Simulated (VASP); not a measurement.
# Mg2ZnS3 (P-3m1) in VASP: single point with PBE

Aim: the single point of Mg2ZnS3 with PBE.

Everything below comes from runs of VASP 6.6.1. Logs are shortened: lines on timing, memory, paths and dates and some standing lists are left out, and cuts for length are marked.

## 1. The cell of the first run

Symmetry: P-3m1, No. 164, trigonal system. Conventional cell: a = 3.679 Å, b = 3.679 Å, c = 8.960 Å, α = 90.00°, β = 90.00°, γ = 120.00°. Mg (site symmetry 3m) has 6 S at 2.61 to 2.62 Å within 3.4 Å. Zn (site symmetry -3m) has 6 S at 2.57 Å within 3.4 Å. S (site symmetry 3m) has 3 Zn at 2.57 Å and 3 Mg at 2.62 Å within 3.4 Å. Within 3.4 Å of S (site symmetry -3m) lie 6 Mg at 2.61 Å.

## 2. Single point, PBE

The input, INCAR:

```
ALGO = Normal
EDIFF = 1E-6
ENCUT = 600
GGA = PE
GGA_COMPAT = F
ISIF = 2
ISMEAR = 0
LASPH = T
LCHARG = F
LREAL = F
LWAVE = F
NBANDS = 26
NELM = 120
PREC = Accurate
SIGMA = 0.1
```

The input, KPOINTS:

```
k-points
0
Gamma
  6 6 2
```

The input, POSCAR:

```
Mg2ZnS3
1.0
    3.6792038370      0.0000000000      0.0000000000
   -1.8396019185      3.1862839885      0.0000000000
    0.0000000000      0.0000000000      8.9603729752
Mg Zn S
2 1 3
Direct
    0.6666666667      0.3333333333      0.3317017324
    0.3333333333      0.6666666667      0.6682982676
    0.0000000000      0.0000000000      0.0000000000
    0.3333333333      0.6666666667      0.1611193447
    0.6666666667      0.3333333333      0.8388806553
    0.0000000000      0.0000000000      0.5000000000
```

Potentials or basis: VASP PAW PBE potentials, release 64 (Mg, Zn, S).

Started as:

```console
$ cat potpaw_PBE.64/Mg/POTCAR potpaw_PBE.64/Zn/POTCAR potpaw_PBE.64/S/POTCAR > POTCAR
$ mpirun -np 1 vasp_std > vasp.out
```

OUTCAR:

```text
EDIFF = 1E-6
   ENCUT = 600
   GGA = PE
   ISIF = 2
   ISMEAR = 0
   LASPH = T
   LREAL = F
   NELM = 120
   PREC = Accurate

 ion  position               nearest neighbor table
   1  0.667  0.333  0.332-   6 2.61   6 2.61   6 2.61   4 2.62   4 2.62   4 2.62
   2  0.333  0.667  0.668-   6 2.61   6 2.61   6 2.61   5 2.62   5 2.62   5 2.62
   3  0.000  0.000  0.000-   4 2.57   5 2.57   4 2.57   5 2.57   5 2.57   4 2.57
   4  0.333  0.667  0.161-   3 2.57   3 2.57   3 2.57   1 2.62   1 2.62   1 2.62
   5  0.667  0.333  0.839-   3 2.57   3 2.57   3 2.57   2 2.62   2 2.62   2 2.62
   6  0.000  0.000  0.500-   1 2.61   2 2.61   2 2.61   1 2.61   1 2.61   2 2.61

  LATTYP: Found a hexagonal cell.
 ALAT       =     3.6792038370
 C/A-ratio  =     2.4354108585

  Lattice vectors:

 A1 = (   3.6792038370,   0.0000000000,   0.0000000000)
 A2 = (  -1.8396019185,   3.1862839885,   0.0000000000)
 A3 = (   0.0000000000,   0.0000000000,   8.9603729752)

Analysis of symmetry for initial positions (statically):
=====================================================================
 Subroutine PRICEL returns:
 Original cell was already a primitive cell.

 Routine SETGRP: Setting up the symmetry group for a
 hexagonal supercell.

 Subroutine GETGRP returns: Found 12 space group operations
 (whereof 12 operations were pure point group operations)
 out of a pool of 24 trial point group operations.

The static configuration has the point symmetry D_3d.

Analysis of symmetry for dynamics (positions and initial velocities):
=====================================================================
 Subroutine PRICEL returns:
 Original cell was already a primitive cell.

 Routine SETGRP: Setting up the symmetry group for a
 hexagonal supercell.

 Subroutine GETGRP returns: Found 12 space group operations
 (whereof 12 operations were pure point group operations)
 out of a pool of 24 trial point group operations.

The dynamic configuration has the point symmetry D_3d.

 Subroutine INISYM returns: Found 12 space group operations
 (whereof 12 operations are pure point group operations),
 and found     1 'primitive' translations

----------------------------------------------------------------------------------------

                                     Primitive cell

  volume of cell :     105.0423

  direct lattice vectors                    reciprocal lattice vectors
     3.679203837  0.000000000  0.000000000     0.271797934  0.156922610  0.000000000
[... 86 lines left out ...]
   NSW    =      0    number of steps for IOM
   IBRION =     -1    ionic relax: 0-MD 1-quasi-New 2-CG
   NFREE  =      0    steps in history (QN), initial steepest desc. (CG)
   ISIF   =      2    stress and relaxation
   ISYM   =      2    0-nonsym 1-usesym 2-fastsym
   POTIM  = 0.5000    time-step for ionic-motion
   TEBEG  =    0.0;   TEEND  =   0.0 temperature during run
   PSTRESS=    0.0 pullay stress
   NELECT =      34.0000    total number of electrons
   NUPDOWN=      -1.0000    fix difference up-down
   EMIN   =  10.00;   EMAX   =-10.00  energy-range for DOS
   EFERMI =   0.00;   METHOD = LEGACY
   ISMEAR =     0;   SIGMA  =   0.10  broadening in eV -4-tet -1-fermi 0-gaus
   EFERMI_NEDOS =   21; number of points for ismear=-14 and -15
   IALGO  =     38    algorithm
   IMIX   =      4    mixing-type and parameters
     AMIX     =   0.40;   BMIX     =  1.00
     AMIX_MAG =   1.60;   BMIX_MAG =  1.00
  volume/ion in A,a.u.               =      17.51       118.14
  Fermi-wavevector in a.u.,A,eV,Ry     =   1.124035  2.124117 17.190331  1.263454
  Thomas-Fermi vector in A             =   2.260704
   LORBIT       =      0    0 simple, 1 ext, 2 COOP (PROOUT), +10 PAW based schemes
   GGA     = PE    functional components
   LHFCALC =     F    Hartree Fock is set to
   AEXX    =    0.0000 exact exchange contribution
   IVDW    =     0    specifies the selected vdW correction
   LEPSILON=     F    determine dielectric tensor
   LRPA    =     F    only Hartree local field effects (RPA)
 non-spin polarized calculation
 Gauss-broadening in eV      SIGMA  =   0.10
  energy-cutoff  :      600.00
  volume of cell :      105.04
 maximum number of plane-waves:      3533
 NGX is ok and might be reduce to    30

 number of electron      33.9999998 magnetization

 Free energy of the ion-electron system (eV)
  ---------------------------------------------------
  ext. energy  EPLUGINS =         0.00000000
  ---------------------------------------------------
  free energy    TOTEN  =       -23.15340698 eV

  energy without entropy =      -23.15340698  energy(sigma->0) =      -23.15340698

 E-fermi :   4.0279     XC(G=0):  -9.9830

 val. band max:        3.5952257893   @ k =   0.0000   0.0000   0.5000
 cond. band min:       5.1746629589   @ k =   0.5000  -0.0000   0.0000
 fundamental gap:      1.5794371697
 Fermi energy:         4.0278645763

 k-point     1 :       0.0000    0.0000    0.0000
  band No.  band energies     occupation
      1      -9.3203      2.00000
      2      -8.4115      2.00000
      3      -8.2697      2.00000
      4      -2.4007      2.00000
      5      -2.3877      2.00000
      6      -2.3877      2.00000
[... 395 lines left out ...]
     25      12.2051      0.00000
     26      12.2372      0.00000

------------------------ aborting loop because EDIFF is reached ----------------------------------------

  FORCE on cell =-STRESS in cart. coord.  units (eV):
  Direction    XX          YY          ZZ          XY          YZ          ZX
  --------------------------------------------------------------------------------------
  -------------------------------------------------------------------------------------
  Total       -0.2529539     -0.2529539     -0.0364364     -0.0000000      0.0000000      0.0000000
  in kB       -3.8582244     -3.8582244     -0.5557521     -0.0000000      0.0000000      0.0000000
  external PRESSURE =      -2.7574003 kB  Pullay stress =       0.0000000 kB

 VOLUME and BASIS-vectors are now :
 -----------------------------------------------------------------------------
  energy-cutoff  :      600.00
  volume of cell :      105.04
      direct lattice vectors                 reciprocal lattice vectors
     3.679203837  0.000000000  0.000000000     0.271797934  0.156922610  0.000000000
    -1.839601919  3.186283989  0.000000000     0.000000000  0.313845220  0.000000000
     0.000000000  0.000000000  8.960372975     0.000000000  0.000000000  0.111602497

 POSITION                                       TOTAL-FORCE (eV/Angst)
 -----------------------------------------------------------------------------------
      1.83960      1.06209      2.97217        -0.000000     -0.000000     -0.020468
     -0.00000      2.12419      5.98820        -0.000000      0.000000      0.020468
      0.00000      0.00000      0.00000        -0.000000      0.000000      0.000000
     -0.00000      2.12419      1.44369        -0.000000      0.000000      0.023448
      1.83960      1.06209      7.51668         0.000000      0.000000     -0.023448
      0.00000      0.00000      4.48019        -0.000000      0.000000      0.000000
 -----------------------------------------------------------------------------------
    total drift:                                0.000000      0.000000     -0.000000

  FREE ENERGIE OF THE ION-ELECTRON SYSTEM (eV)
  ---------------------------------------------------
  free  energy   TOTEN  =       -23.1534069780 eV

  energy  without entropy=      -23.1534069779  energy(sigma->0) =      -23.15340698
```

stdout:

```text
POSCAR found type information on POSCAR MgZnS
 POSCAR found :  3 types and       6 ions
 scaLAPACK will be used
 LDA part: xc-table for (Slater+PW92), standard interpolation
 POSCAR, INCAR and KPOINTS ok, starting setup
 FFT: planning ... GRIDC
 FFT: planning ... GRID_SOFT
 FFT: planning ... GRID
 WAVECAR not read
 entering main loop
```

Wall time 1.8 min (1 thread of Intel Xeon (Emerald Rapids), shared host); peak memory 0.26 GiB.

What came out:

```
Free energy            : -23.1534 eV
Pressure               : -0.3 GPa
Largest force          : 0.023 eV/Å
Band gap on the k mesh : 1.58 eV (least direct gap 2.11 eV)
```

Forces in eV/Å, atoms in the order of the input:
```
Mg   0.000  0.000 -0.020
Mg   0.000  0.000  0.020
Zn   0.000  0.000  0.000
S    0.000  0.000  0.023
S    0.000  0.000 -0.023
S    0.000  0.000  0.000
```

Stress tensor (GPa, compression positive):
```
-0.39  0.00  0.00
 0.00 -0.39  0.00
 0.00  0.00 -0.06
```

A k mesh can miss the band edges.
